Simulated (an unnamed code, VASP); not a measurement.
**One calculation of GaSbTeSe2, two programs**

```
Ga Sb Te Se
1.0
     4.07409    0.00000    0.00000
    -2.03704    3.52826    0.00000
     0.00000    0.00000   10.85639
Ga Sb Te Se
1 1 1 2
Direct
  0.66667 0.33333 0.38770
  0.33333 0.66667 0.77225
  0.00000 0.00000 0.94098
  0.33333 0.66667 0.29227
  0.66667 0.33333 0.60681
```

Change from the starting cell: species swapped into the TbZnCuAs2 type (P3m1, No. 156).

Alike in both runs: functional PBE; k mesh 12 × 12 × 4; occupations gaussian, width 0.1 eV; no spin polarisation.

The unnamed code relaxed the structure, and its values are those at the end. VASP's run is a single point on that final structure, the one shown.

```csv
,VASP,unnamed code
version,VASP 6.6.1,unnamed code
potentials or method,"VASP PAW PBE potentials, release 64 (Ga_d, Sb, Te, Se)","scalar-relativistic, plane waves, PAW"
plane-wave cutoff (eV),520,420
valence electrons in the cell,36,76
```

VASP gave:

| Property | Result |
| --- | --- |
| gap on the k mesh at the Fermi level (eV) | none |
| pressure (GPa) | 0.0 |
| rms of the force components (eV/Å) | 0.014 |

Which values does the unnamed code return?

gap on the k mesh at the Fermi level (eV): none; pressure (GPa): 0.0; rms of the force components (eV/Å): 0.000.

A gap of «none» marks a metal or a gap that the smearing closes. VASP's potentials hold 36 valence electrons a cell and the unnamed code's 76, so a difference there can come from the potentials and not from the codes.

Spin-orbit coupling is off throughout.

How long it took:

- unnamed code: 195 s of wall time on 1 thread of an Intel Xeon 6975P-C (Granite Rapids), started by `dft run input.yaml --threads 1 --pin off --max-ram 2560MiB --backend cpu --events-out ev --progress --plain --runs-dir out`.

Each time is that of a single run on a shared host, so it is rough. The unnamed code's time covers its whole relaxation, of 8 steps. The unnamed code was a development build.
